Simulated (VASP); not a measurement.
Crystal: Na3H.

```xyz
4
Lattice="6.1625 0.0000 0.0000 -3.0813 5.3369 0.0000 0.0000 0.0000 3.5926" Properties=species:S:1:pos:R:3 pbc="T T T"
Na    3.0813    0.0000    0.0000
Na   -1.5406    2.6685    0.0000
Na    1.5406    2.6685    0.0000
H     0.0000    0.0000    0.0000
```

The cell was generated, and may not be a known phase.

| Item | Value |
| --- | --- |
| Program | VASP 6.6.1 |
| Task | relaxation of cell and atoms |
| Functional | PBE |
| Potentials or basis | VASP PAW PBE potentials, release 64 (Na_pv, H) |
| Cutoff | 600 eV |
| k mesh | 12 × 12 × 14 |
| Occupations | gaussian, width 0.1 eV |
| Spin | no spin polarisation |

At the start: pressure 0.0 GPa; volume 29.54 Å³/atom.

Question: How do energy, volume and symmetry change on relaxing?

Answer: Over 6 steps the energy falls by 3.2 meV/atom and the volume is 29.24 Å³/atom (-1.0 %); space group P6/mmm (No. 191, to 0.1 Å) before and after.

Step by step:
```csv
step,energy change (eV),largest force (eV/Å),pressure (GPa),volume (Å³)
1,0.0000,0.0000,0.04,118.16
2,-0.0046,0.0000,0.01,118.28
3,-0.0119,0.0000,-0.09,118.60
4,-0.0122,0.0000,-0.12,118.66
5,-0.0126,0.0000,-0.08,118.03
6,-0.0129,0.0000,-0.01,116.96
```

Final structure:
```yaml
crystal:
  lattice:
    - [6.24175, 0.00000, 0.00000]
    - [-3.12087, 5.40551, 0.00000]
    - [0.00000, 0.00000, 3.46658]
  atoms:
    - { symbol: Na, position: [0.50000, 0.00000, 0.00000] }
    - { symbol: Na, position: [0.00000, 0.50000, 0.00000] }
    - { symbol: Na, position: [0.50000, 0.50000, 0.00000] }
    - { symbol: H, position: [0.00000, 0.00000, 0.00000] }
```

The PBE cell relaxation behind this (4 atoms in its input) took 25 min of wall time on one MPI rank of Intel Xeon 8259CL. Launch command: `mpirun -np 1 vasp_std > vasp.out`. The host was shared with other jobs.
